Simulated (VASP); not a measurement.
# BN (Imm2) in VASP: single point with LDA

Aim: the single point of BN with LDA.

Program: VASP 6.6.1. These are calculated values, not measurements. Logs are shortened: lines on timing, memory, paths and dates and some standing lists are left out, and cuts for length are marked.

**1. The cell of the first run**

Symmetry: Imm2, No. 44, orthorhombic system. The conventional cell has a = 2.515 Å, b = 2.536 Å, c = 3.556 Å, α = 90.00°, β = 90.00°, γ = 90.00°. B (site symmetry mm2) has 4 N at 1.54 to 1.55 Å within 2.1 Å. Within 2.1 Å of N (site symmetry mm2) lie 4 B at 1.54 to 1.55 Å.

**2. Single point, LDA**

Input file INCAR:

```
SYSTEM = BN
ALGO = Normal
EDIFF = 1E-6
ENCUT = 600
GGA = CA
GGA_COMPAT = .False.
ISIF = 2
ISMEAR = 0
LASPH = .True.
LCHARG = .False.
LREAL = .False.
LWAVE = .False.
NBANDS = 16
NELM = 120
PREC = Accurate
SIGMA = 0.02
```

Input file KPOINTS:

```
k-points
0
Gamma
  10 6 10
  0 0 0
```

Input file POSCAR:

```
BN
1.0
    2.5145731900      0.0000000000      0.0000000000
    0.0000000000      3.5561435088      0.0000000000
    0.0000000000      0.0000000000      2.5358727770
B N
2 2
Direct
    0.0000000000      0.0001529996      0.0000000000
    0.5000000000      0.5001529996      0.5000000000
    0.0000000000      0.2498470004      0.5000000000
    0.5000000000      0.7498470004      0.0000000000
```

Potentials or basis: VASP PAW LDA potentials, release 64 (B, N).

The run is started by

```
cat potpaw_LDA.64/B/POTCAR potpaw_LDA.64/N/POTCAR > POTCAR
mpirun -np 1 vasp_std > vasp.out
```

OUTCAR:

```text
SYSTEM = BN
   EDIFF = 1E-6
   ENCUT = 600
   GGA = CA
   ISIF = 2
   ISMEAR = 0
   LASPH = .True.
   LREAL = .False.
   NELM = 120
   PREC = Accurate

 ion  position               nearest neighbor table
   1  0.000  0.000  0.000-   4 1.54   4 1.54   3 1.55   3 1.55
   2  0.500  0.500  0.500-   3 1.54   3 1.54   4 1.55   4 1.55
   3  0.000  0.250  0.500-   2 1.54   2 1.54   1 1.55   1 1.55
   4  0.500  0.750  0.000-   1 1.54   1 1.54   2 1.55   2 1.55

  LATTYP: Found a simple orthorhombic cell.
 ALAT       =     2.5145731900
 B/A-ratio  =     1.0084704582
 C/A-ratio  =     1.4142135623

  Lattice vectors:

 A1 = (  -2.5145731900,   0.0000000000,   0.0000000000)
 A2 = (   0.0000000000,   0.0000000000,   2.5358727770)
 A3 = (   0.0000000000,   3.5561435088,   0.0000000000)

Analysis of symmetry for initial positions (statically):
=====================================================================
 Subroutine PRICEL returns following result:

  LATTYP: Found a body centered orthorhombic cell.
 ALAT       =     2.5145731900
 B/A-ratio  =     1.0084704582
 C/A-ratio  =     1.4142135623

  Lattice vectors:

 A1 = (   1.2572865950,   1.7780717544,   1.2679363885)
 A2 = (  -1.2572865950,   1.7780717544,  -1.2679363885)
 A3 = (  -1.2572865950,  -1.7780717544,   1.2679363885)

   2 primitive cells build up your supercell.

 Routine SETGRP: Setting up the symmetry group for a
 simple orthorhombic supercell.

 Subroutine GETGRP returns: Found  4 space group operations
 (whereof  4 operations were pure point group operations)
 out of a pool of  8 trial point group operations.

The static configuration has the point symmetry C_2v.

Analysis of symmetry for dynamics (positions and initial velocities):
=====================================================================
 Subroutine PRICEL returns following result:

  LATTYP: Found a body centered orthorhombic cell.
 ALAT       =     2.5145731900
 B/A-ratio  =     1.0084704582
 C/A-ratio  =     1.4142135623

  Lattice vectors:

 A1 = (   1.2572865950,   1.7780717544,   1.2679363885)
 A2 = (  -1.2572865950,   1.7780717544,  -1.2679363885)
 A3 = (  -1.2572865950,  -1.7780717544,   1.2679363885)
[... 105 lines left out ...]
   LNONCOLLINEAR =      F non collinear calculations
   LSORBIT =      F    spin-orbit coupling
   LASPH  =      T    aspherical Exc in radial PAW
   ENCUT  =  600.0 eV  44.10 Ry    6.64 a.u.   5.02  7.10  5.06*2*pi/ulx,y,z
   NELM   =    120;   NELMIN=  2; NELMDL= -5     # of ELM steps
   EDIFF  = 0.1E-05   stopping-criterion for ELM
   LREAL  =      F    real-space projection
   EDIFFG = 0.1E-04   stopping-criterion for IOM
   NSW    =      0    number of steps for IOM
   IBRION =     -1    ionic relax: 0-MD 1-quasi-New 2-CG
   NFREE  =      0    steps in history (QN), initial steepest desc. (CG)
   ISIF   =      2    stress and relaxation
   ISYM   =      2    0-nonsym 1-usesym 2-fastsym
   POTIM  = 0.5000    time-step for ionic-motion
   TEBEG  =    0.0;   TEEND  =   0.0 temperature during run
   PSTRESS=    0.0 pullay stress
   NELECT =      16.0000    total number of electrons
   NUPDOWN=      -1.0000    fix difference up-down
   EMIN   =  10.00;   EMAX   =-10.00  energy-range for DOS
   EFERMI =   0.00;   METHOD = LEGACY
   ISMEAR =     0;   SIGMA  =   0.02  broadening in eV -4-tet -1-fermi 0-gaus
   EFERMI_NEDOS =   21; number of points for ismear=-14 and -15
   IALGO  =     38    algorithm
   IMIX   =      4    mixing-type and parameters
     AMIX     =   0.40;   BMIX     =  1.00
     AMIX_MAG =   1.60;   BMIX_MAG =  1.00
  volume/ion in A,a.u.               =       5.67        38.26
  Fermi-wavevector in a.u.,A,eV,Ry     =   1.457442  2.754165 28.900624  2.124136
  Thomas-Fermi vector in A             =   2.574243
   LORBIT       =      0    0 simple, 1 ext, 2 COOP (PROOUT), +10 PAW based schemes
   GGA     = CA    functional components
   LHFCALC =     F    Hartree Fock is set to
   AEXX    =    0.0000 exact exchange contribution
   IVDW    =     0    specifies the selected vdW correction
   LEPSILON=     F    determine dielectric tensor
   LRPA    =     F    only Hartree local field effects (RPA)
 non-spin polarized calculation
 Gauss-broadening in eV      SIGMA  =   0.02
  energy-cutoff  :      600.00
  volume of cell :       22.68
 maximum number of plane-waves:       776
   NGX = 11   NGY = 15   NGZ = 11

 number of electron      15.9999995 magnetization

 Free energy of the ion-electron system (eV)
  ---------------------------------------------------
  ext. energy  EPLUGINS =         0.00000000
  ---------------------------------------------------
  free energy    TOTEN  =       -38.82328796 eV

  energy without entropy =      -38.82328796  energy(sigma->0) =      -38.82328796

 E-fermi :   8.1168     XC(G=0): -13.3020

 val. band max:        7.9358170169   @ k =   0.0000   0.0000   0.0000
 cond. band min:      12.2424285042   @ k =   0.0000   0.0000   0.0000
 fundamental gap:      4.3066114873
 Fermi energy:         8.1168439788

 k-point     1 :       0.0000    0.0000    0.0000
  band No.  band energies     occupation
      1     -12.6312      2.00000
      2      -6.6860      2.00000
      3      -1.2042      2.00000
      4       2.6510      2.00000
      5       2.8238      2.00000
      6       7.8669      2.00000
[... 433 lines left out ...]
      3      -3.1708      2.00000
      4      -3.1708      2.00000
      5       5.8118      2.00000
      6       5.8118      2.00000
[... 8 lines left out ...]
     15      23.3422      0.00000
     16      23.3422      0.00000

 [... further k-points ...]

------------------------ aborting loop because EDIFF is reached ----------------------------------------

  FORCE on cell =-STRESS in cart. coord.  units (eV):
  Direction    XX          YY          ZZ          XY          YZ          ZX
  --------------------------------------------------------------------------------------
  -------------------------------------------------------------------------------------
  Total        1.2736559      1.0652603      0.1072543      0.0000000      0.0000000      0.0000000
  in kB       89.9894638     75.2653913      7.5779935      0.0000000      0.0000000      0.0000000
  external PRESSURE =      57.6109495 kB  Pullay stress =       0.0000000 kB

 VOLUME and BASIS-vectors are now :
 -----------------------------------------------------------------------------
  energy-cutoff  :      600.00
  volume of cell :       22.68
      direct lattice vectors                 reciprocal lattice vectors
     2.514573190  0.000000000  0.000000000     0.397681803  0.000000000  0.000000000
     0.000000000  3.556143509  0.000000000     0.000000000  0.281203500  0.000000000
     0.000000000  0.000000000  2.535872777     0.000000000  0.000000000  0.394341549

 POSITION                                       TOTAL-FORCE (eV/Angst)
 -----------------------------------------------------------------------------------
      0.00000      0.00054      0.00000        -0.000000      0.001614     -0.000000
      1.25729      1.77862      1.26794        -0.000000      0.001614     -0.000000
      0.00000      0.88849      1.26794         0.000000     -0.001614      0.000000
      1.25729      2.66656      0.00000         0.000000     -0.001614      0.000000
 -----------------------------------------------------------------------------------
    total drift:                                0.000000     -0.000172     -0.000000

  FREE ENERGIE OF THE ION-ELECTRON SYSTEM (eV)
  ---------------------------------------------------
  free  energy   TOTEN  =       -38.8232879584 eV

  energy  without entropy=      -38.8232879584  energy(sigma->0) =      -38.82328796
```

stdout:

```text
POSCAR found type information on POSCAR B N
 POSCAR found :  2 types and       4 ions
 scaLAPACK will be used
 LDA part: xc-table for (Slater(with rela. corr.)+CA(PZ))
 , standard interpolation
 POSCAR, INCAR and KPOINTS ok, starting setup
 FFT: planning ... GRIDC
 FFT: planning ... GRID_SOFT
 FFT: planning ... GRID
 WAVECAR not read
 entering main loop
```

It took 31 s on 1 thread of Intel Xeon 8481C, shared host; peak memory 0.16 GiB.

What came out:

* Free energy: -38.8233 eV
* Pressure: 5.8 GPa
* Band gap on the k mesh: 4.31 eV

Stress tensor (GPa, compression positive):
```
9.00 0.00 0.00
0.00 7.53 0.00
0.00 0.00 0.76
```

Levels at points of the mesh, in eV from the valence-band top:
| k point | band 5 | band 6 | band 7 | band 8 | band 9 | band 10 | band 11 | band 12 |
| --- | --- | --- | --- | --- | --- | --- | --- | --- |
| (0.00, 0.00, 0.00) | -5.11 | -0.07 | -0.01 | 0.00 | 4.31 | 8.75 | 8.82 | 8.97 |
| (0.50, 0.00, 0.00) | -5.78 | -5.78 | -2.30 | -2.30 | 9.65 | 9.65 | 12.25 | 12.25 |
| (0.00, 0.50, 0.00) | -3.29 | -3.29 | -3.15 | -3.15 | 6.79 | 6.79 | 11.81 | 11.81 |
| (0.50, 0.50, 0.00) | -2.12 | -2.12 | -2.05 | -2.05 | 10.56 | 10.56 | 10.65 | 10.65 |
| (0.00, 0.00, 0.50) | -5.81 | -5.81 | -2.22 | -2.22 | 9.81 | 9.81 | 12.40 | 12.40 |
| (0.50, 0.00, 0.50) | -5.14 | -5.14 | -5.14 | -5.14 | 4.39 | 4.39 | 9.38 | 9.38 |
| (0.00, 0.50, 0.50) | -2.05 | -2.05 | -1.99 | -1.99 | 10.77 | 10.77 | 10.80 | 10.80 |
| (0.50, 0.50, 0.50) | -7.37 | -7.37 | -6.89 | -6.89 | 9.63 | 9.63 | 13.78 | 13.78 |

Caveat: the stress differs along the axes, from 1 to 9 GPa. A k mesh can miss the band edges.
